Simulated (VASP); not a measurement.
A run of VASP 6.6.1:

File INCAR:

```
SYSTEM = ScAl
ALGO = Normal
EDIFF = 1E-6
ENCUT = 520
GGA = PS
ISIF = 2
ISMEAR = 0
LASPH = .True.
LCHARG = .True.
LELF = .True.
LREAL = .False.
LVHAR = .True.
LWAVE = .False.
NBANDS = 22
NELM = 80
PREC = Accurate
SIGMA = 0.1
```

File KPOINTS:

```
k-points
0
Gamma
  2 2 4
  0 0 0
```

File POSCAR:

```
ScAl
1.0
    2.2780325582     -5.3478610218      0.0368666424
    2.1011380951      5.2749700996      0.0138306946
    0.0441884418     -0.0082734916      3.7459477945
Sc Al
2 2
Direct
    0.8549726645      0.1138260522      0.2464746998
    0.1320592322      0.8601382153      0.7466630200
    0.5729345011      0.3840009570      0.2397095643
    0.4013030673      0.5775290091      0.7558236362
```

Potentials or basis: VASP PAW PBE potentials, release 64 (Sc_sv, Al).

Command:

```bash
$ cat potpaw_PBE.64/Sc_sv/POTCAR potpaw_PBE.64/Al/POTCAR > POTCAR
$ mpirun -np 1 vasp_std > vasp.out
```

Hardware: 1 thread of Oxide Virtual Turin-like Processor, with other jobs on the host.

Q: How long does it take, and how much memory?

A: Wall time 50 s on 1 thread of Oxide Virtual Turin-like Processor, on a shared host, peak memory 0.18 GiB. Counts: scf iterations 15, k points 12.
